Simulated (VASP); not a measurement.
# O (Pm-3m) in VASP: single point with LDA

Aim: the single point of O with LDA.

Everything below comes from runs of VASP 6.6.1. Logs are shortened: lines on timing, memory, paths and dates and some standing lists are left out, and cuts for length are marked.

## Step 1: The cell of the first run

Symmetry: Pm-3m, No. 221, cubic system. Conventional cell: a = 4.064 Å, b = 4.064 Å, c = 4.064 Å, α = 90.00°, β = 90.00°, γ = 90.00°. Within 3.8 Å of O (site symmetry 4/mmm) lie 8 O at 2.87 Å.

## Step 2: Single point, LDA

Input file INCAR:

```
SYSTEM = O
ALGO = Normal
EDIFF = 1E-6
ENCUT = 600
GGA = CA
GGA_COMPAT = .False.
ISIF = 2
ISMEAR = 0
LASPH = .True.
LCHARG = .False.
LREAL = .False.
LWAVE = .False.
NBANDS = 16
NELM = 120
PREC = Accurate
SIGMA = 0.05
```

Input file KPOINTS:

```
k-points
0
Gamma
  6 6 6
  0 0 0
```

Input file POSCAR:

```
O
1.0
    4.0636680000      0.0000000000      0.0000000000
    0.0000000000      4.0636680000      0.0000000000
    0.0000000000      0.0000000000      4.0636680000
O
3
Direct
    0.5000000000      0.5000000000      0.0000000000
    0.5000000000      0.0000000000      0.5000000000
    0.0000000000      0.5000000000      0.5000000000
```

Potentials or basis: VASP PAW LDA potentials, release 64 (O).

The run is started by

```
$ cat potpaw_LDA.64/O/POTCAR > POTCAR
$ mpirun -np 1 vasp_std > vasp.out
```

OUTCAR:

```text
SYSTEM = O
   EDIFF = 1E-6
   ENCUT = 600
   GGA = CA
   ISIF = 2
   ISMEAR = 0
   LASPH = .True.
   LREAL = .False.
   NELM = 120
   PREC = Accurate

 ion  position               nearest neighbor table
   1  0.500  0.500  0.000-
   2  0.500  0.000  0.500-
   3  0.000  0.500  0.500-

  LATTYP: Found a simple cubic cell.
 ALAT       =     4.0636680000

  Lattice vectors:

 A1 = (   4.0636680000,   0.0000000000,   0.0000000000)
 A2 = (   0.0000000000,   4.0636680000,   0.0000000000)
 A3 = (   0.0000000000,   0.0000000000,   4.0636680000)

Analysis of symmetry for initial positions (statically):
=====================================================================
 Subroutine PRICEL returns:
 Original cell was already a primitive cell.

 Routine SETGRP: Setting up the symmetry group for a
 simple cubic supercell.

 Subroutine GETGRP returns: Found 48 space group operations
 (whereof 48 operations were pure point group operations)
 out of a pool of 48 trial point group operations.

The static configuration has the point symmetry O_h .

Analysis of symmetry for dynamics (positions and initial velocities):
=====================================================================
 Subroutine PRICEL returns:
 Original cell was already a primitive cell.

 Routine SETGRP: Setting up the symmetry group for a
 simple cubic supercell.

 Subroutine GETGRP returns: Found 48 space group operations
 (whereof 48 operations were pure point group operations)
 out of a pool of 48 trial point group operations.

The dynamic configuration has the point symmetry O_h .

 Subroutine INISYM returns: Found 48 space group operations
 (whereof 48 operations are pure point group operations),
 and found     1 'primitive' translations

----------------------------------------------------------------------------------------

                                     Primitive cell

  volume of cell :      67.1050

  direct lattice vectors                    reciprocal lattice vectors
     4.063668000  0.000000000  0.000000000     0.246083095  0.000000000  0.000000000
     0.000000000  4.063668000  0.000000000     0.000000000  0.246083095  0.000000000
     0.000000000  0.000000000  4.063668000     0.000000000  0.000000000  0.246083095

  length of vectors
     4.063668000  4.063668000  4.063668000     0.246083095  0.246083095  0.246083095

[... 76 lines left out ...]
   NELM   =    120;   NELMIN=  2; NELMDL= -5     # of ELM steps
   EDIFF  = 0.1E-05   stopping-criterion for ELM
   LREAL  =      F    real-space projection
   EDIFFG = 0.1E-04   stopping-criterion for IOM
   NSW    =      0    number of steps for IOM
   IBRION =     -1    ionic relax: 0-MD 1-quasi-New 2-CG
   NFREE  =      0    steps in history (QN), initial steepest desc. (CG)
   ISIF   =      2    stress and relaxation
   ISYM   =      2    0-nonsym 1-usesym 2-fastsym
   POTIM  = 0.5000    time-step for ionic-motion
   TEBEG  =    0.0;   TEEND  =   0.0 temperature during run
   PSTRESS=    0.0 pullay stress
   NELECT =      18.0000    total number of electrons
   NUPDOWN=      -1.0000    fix difference up-down
   EMIN   =  10.00;   EMAX   =-10.00  energy-range for DOS
   EFERMI =   0.00;   METHOD = LEGACY
   ISMEAR =     0;   SIGMA  =   0.05  broadening in eV -4-tet -1-fermi 0-gaus
   EFERMI_NEDOS =   21; number of points for ismear=-14 and -15
   IALGO  =     38    algorithm
   IMIX   =      4    mixing-type and parameters
     AMIX     =   0.40;   BMIX     =  1.00
     AMIX_MAG =   1.60;   BMIX_MAG =  1.00
  volume/ion in A,a.u.               =      22.37       150.95
  Fermi-wavevector in a.u.,A,eV,Ry     =   1.055798  1.995169 15.166539  1.114709
  Thomas-Fermi vector in A             =   2.191010
   LORBIT       =      0    0 simple, 1 ext, 2 COOP (PROOUT), +10 PAW based schemes
   GGA     = CA    functional components
   LHFCALC =     F    Hartree Fock is set to
   AEXX    =    0.0000 exact exchange contribution
   IVDW    =     0    specifies the selected vdW correction
   LEPSILON=     F    determine dielectric tensor
   LRPA    =     F    only Hartree local field effects (RPA)
 non-spin polarized calculation
 Gauss-broadening in eV      SIGMA  =   0.05
  energy-cutoff  :      600.00
  volume of cell :       67.10
 maximum number of plane-waves:      2272
   NGX = 17   NGY = 17   NGZ = 17

 number of electron      18.0000016 magnetization

 Free energy of the ion-electron system (eV)
  ---------------------------------------------------
  ext. energy  EPLUGINS =         0.00000000
  ---------------------------------------------------
  free energy    TOTEN  =        -4.41773810 eV

  energy without entropy =       -4.40348356  energy(sigma->0) =       -4.41061083

 E-fermi :  -5.9434     XC(G=0):  -7.5413

 val. band max:       -5.9613699781   @ k =   0.3333   0.3333   0.0000
 cond. band min:      -5.9383581112   @ k =   0.1667   0.1667   0.0000
 fundamental gap:      0.0230118669
 Fermi energy:        -5.9433854566

 k-point     1 :       0.0000    0.0000    0.0000
  band No.  band energies     occupation
      1     -21.6107      2.00000
      2     -20.6815      2.00000
      3     -20.6815      2.00000
      4      -7.3747      2.00000
      5      -7.3747      2.00000
      6      -7.3747      2.00000
[... 357 lines left out ...]
      3     -20.9651      2.00000
      4      -8.2378      2.00000
      5      -7.3165      2.00000
      6      -7.3165      2.00000
[... 8 lines left out ...]
     15       9.0881      0.00000
     16       9.0881      0.00000

------------------------ aborting loop because EDIFF is reached ----------------------------------------

  FORCE on cell =-STRESS in cart. coord.  units (eV):
  Direction    XX          YY          ZZ          XY          YZ          ZX
  --------------------------------------------------------------------------------------
  -------------------------------------------------------------------------------------
  Total       -6.4118570     -6.4118570     -6.4118570     -0.0000000     -0.0000000      0.0000000
  in kB     -153.0875088   -153.0875088   -153.0875088     -0.0000000     -0.0000000      0.0000000
  external PRESSURE =    -153.0875088 kB  Pullay stress =       0.0000000 kB

 VOLUME and BASIS-vectors are now :
 -----------------------------------------------------------------------------
  energy-cutoff  :      600.00
  volume of cell :       67.10
      direct lattice vectors                 reciprocal lattice vectors
     4.063668000  0.000000000  0.000000000     0.246083095  0.000000000  0.000000000
     0.000000000  4.063668000  0.000000000     0.000000000  0.246083095  0.000000000
     0.000000000  0.000000000  4.063668000     0.000000000  0.000000000  0.246083095

 POSITION                                       TOTAL-FORCE (eV/Angst)
 -----------------------------------------------------------------------------------
      2.03183      2.03183      0.00000         0.000000      0.000000      0.000000
      2.03183      0.00000      2.03183         0.000000      0.000000      0.000000
      0.00000      2.03183      2.03183         0.000000      0.000000      0.000000
 -----------------------------------------------------------------------------------
    total drift:                                0.000000     -0.000000     -0.000000

  FREE ENERGIE OF THE ION-ELECTRON SYSTEM (eV)
  ---------------------------------------------------
  free  energy   TOTEN  =        -4.4177380960 eV

  energy  without entropy=       -4.4034835621  energy(sigma->0) =       -4.41061083
```

OSZICAR:

```text
N       E                     dE             d eps       ncg     rms          rms(c)
DAV:   1     0.103420995915E+03    0.10342E+03   -0.95781E+03   640   0.110E+03
DAV:   2     0.159544606327E+01   -0.10183E+03   -0.97898E+02   824   0.222E+02
DAV:   3    -0.452430384247E+01   -0.61197E+01   -0.59816E+01   760   0.570E+01
DAV:   4    -0.456955480079E+01   -0.45251E-01   -0.45240E-01   824   0.566E+00
DAV:   5    -0.456986387349E+01   -0.30907E-03   -0.30907E-03   768   0.452E-01    0.320E+00
DAV:   6    -0.442156815462E+01    0.14830E+00   -0.30994E-01   776   0.372E+00    0.452E-01
DAV:   7    -0.441751739372E+01    0.40508E-02   -0.16549E-02   736   0.887E-01    0.239E-01
DAV:   8    -0.441761806297E+01   -0.10067E-03   -0.41487E-04   768   0.134E-01    0.119E-01
DAV:   9    -0.441772358762E+01   -0.10552E-03   -0.89894E-05   688   0.104E-01    0.924E-03
DAV:  10    -0.441773663647E+01   -0.13049E-04   -0.37696E-06   704   0.149E-02    0.557E-03
DAV:  11    -0.441773800403E+01   -0.13676E-05   -0.12119E-06   592   0.713E-03    0.718E-04
DAV:  12    -0.441773809602E+01   -0.91988E-07   -0.12986E-07   608   0.247E-03
   1 F= -.44177381E+01 E0= -.44106108E+01  d E =-.142545E-01
```

It took 11 s on 1 thread of Intel Xeon (Emerald Rapids), shared host; peak memory 0.15 GiB.

Results:

```
Free energy            : -4.4177 eV
Pressure               : -15.3 GPa
Band gap on the k mesh : zero (bands 9 and 10 overlap by 0.66 eV)
```

Levels at points of the mesh, in eV from the Fermi level:
| k point | band 7 | band 8 | band 9 | band 10 | band 11 | band 12 |
| --- | --- | --- | --- | --- | --- | --- |
| (0.00, 0.00, 0.00) | -0.11 | -0.11 | -0.11 | 0.36 | 0.36 | 0.36 |
| (0.50, 0.00, 0.00) | -0.66 | -0.38 | -0.38 | -0.25 | 0.22 | 0.22 |
| (0.50, 0.50, 0.00) | -0.51 | -0.51 | -0.36 | -0.36 | 0.29 | 0.45 |
| (0.50, 0.50, 0.50) | -1.37 | 0.30 | 0.30 | 0.46 | 0.46 | 0.46 |

Caveat: the cell stands under tension; the nearest neighbours stand farther apart than a usual bond.

The gap in the log of VASP goes by the Fermi energy; the results here count the filled bands.